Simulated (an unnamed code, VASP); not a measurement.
**La: VASP beside the unnamed code**

INCAR

```
SYSTEM = La
ALGO = Normal
EDIFF = 1E-7
ENCUT = 520
GGA = PE
ISIF = 2
ISMEAR = 0
LASPH = .True.
LCHARG = .False.
LREAL = .False.
LWAVE = .False.
NBANDS = 30
NELM = 100
PREC = Accurate
SIGMA = 1.0
```

Contents of KPOINTS:

```
k-points
0
Gamma
  10 10 3
  0 0 0
```

Contents of POSCAR:

```
La
1.0
    3.7726980145      0.0000000000      0.0000000000
   -1.8863490072      3.2672523214      0.0000000000
    0.0000000000      0.0000000000     12.1127038589
La
4
Direct
    0.0000000000      0.0000000000      0.0000000000
    0.0000000000      1.0000000000      0.5000000000
    0.3333333333      0.6666666667      0.7500000000
    0.6666666667      0.3333333333      0.2500000000
```

Input for the unnamed code:

```yaml
crystal:
  lattice:
    - [3.7726980145, 0.0, 0.0]
    - [-1.8863490072, 3.2672523214, 0.0]
    - [0.0, 0.0, 12.1127038589]
  atoms:
    - { symbol: La, position: [0.0, 0.0, 0.0] }
    - { symbol: La, position: [0.0, 1.0, 0.5] }
    - { symbol: La, position: [0.3333333333, 0.6666666667, 0.75] }
    - { symbol: La, position: [0.6666666667, 0.3333333333, 0.25] }
hamiltonian:
  xc: pbe
  pseudopotentials:
    kind: paw
    paw:
      La: "pseudopotentials/La.paw"
basis:
  ecutwfc: 420
  fft_grid_basis: typed
kpoints:
  mp_grid: { grid: [10, 10, 3], shift: [0, 0, 0] }
magnetization:
  spin_polarized: false
scf:
  occupations: { method: gaussian, width: 1.0 }
  lower_state_search: "off"
output:
  stress: true
  write_density: true
  write_potential: true
  elf: true
  volumetric_format: npy
```

Alike in both runs: task single point; functional PBE; k mesh 10 × 10 × 3; occupations gaussian, width 1 eV; no spin polarisation.

|  | VASP | unnamed code |
| --- | --- | --- |
| version | VASP 6.6.1 | unnamed code |
| potentials or method | VASP PAW PBE potentials, release 64 (La) | plane waves (420 eV) with PAW, scalar-relativistic |
| plane-wave cutoff (eV) | 520 | 420 |
| valence electrons in the cell | 44 | 44 |

The unnamed code gave:

* pressure (GPa): 1.6
* traceless stress, the component that is largest in VASP (GPa): 0.36

Estimate VASP's values.

pressure (GPa): 1.6; traceless stress, the component that is largest in VASP (GPa): 0.37.

The functional is the same, so the differences come from potentials, cutoffs and numerics.

Neither program's run includes spin-orbit coupling.

Run times:

|  | VASP | unnamed code |
| --- | --- | --- |
| wall time | not given | 18 s |
| run on | 1 core | 1 thread |
| processor | Intel Xeon 8259CL | Intel Xeon Platinum 8259CL (Skylake/Cascade Lake) |
| launch command | `mpirun -np 1 vasp_std > vasp.out` | `dft run input.yaml --threads 1 --pin off --max-ram 3584MiB --backend cpu --events-out ev --progress --plain --runs-dir out` |

Each run was timed once on a host shared with other jobs, which can slow it. A time includes anything else that the run computed. The unnamed code was a development build.
